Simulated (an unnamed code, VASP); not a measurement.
One calculation of Th, two programs

```
CELL_PARAMETERS angstrom
-2.01341 2.01341 2.01341
2.01341 -2.01341 2.01341
2.01341 2.01341 -2.01341
ATOMIC_POSITIONS crystal
Th 0.00000 0.00000 0.00000
```

Alike in both runs: task electric field gradients; functional PBE; k mesh 13 × 13 × 13; occupations fermi-dirac, width 0.03 eV; no spin polarisation.

|  | VASP | unnamed code |
| --- | --- | --- |
| version | VASP 6.6.1 | unnamed code |
| potentials or method | VASP PAW PBE potentials, release 64 (Th) | PAW with the unnamed code's default frozen-core files, scalar-relativistic |
| plane-wave cutoff (eV) | 400 | 420 |
| valence electrons in the cell | 12 | 12 |

|  | VASP | unnamed code | unnamed code less VASP |
| --- | --- | --- | --- |
| pressure (GPa) | -0.4 | -0.7 | -0.23 |

The functional is the same, so the differences come from potentials, cutoffs and numerics.

Spin-orbit coupling is off throughout.
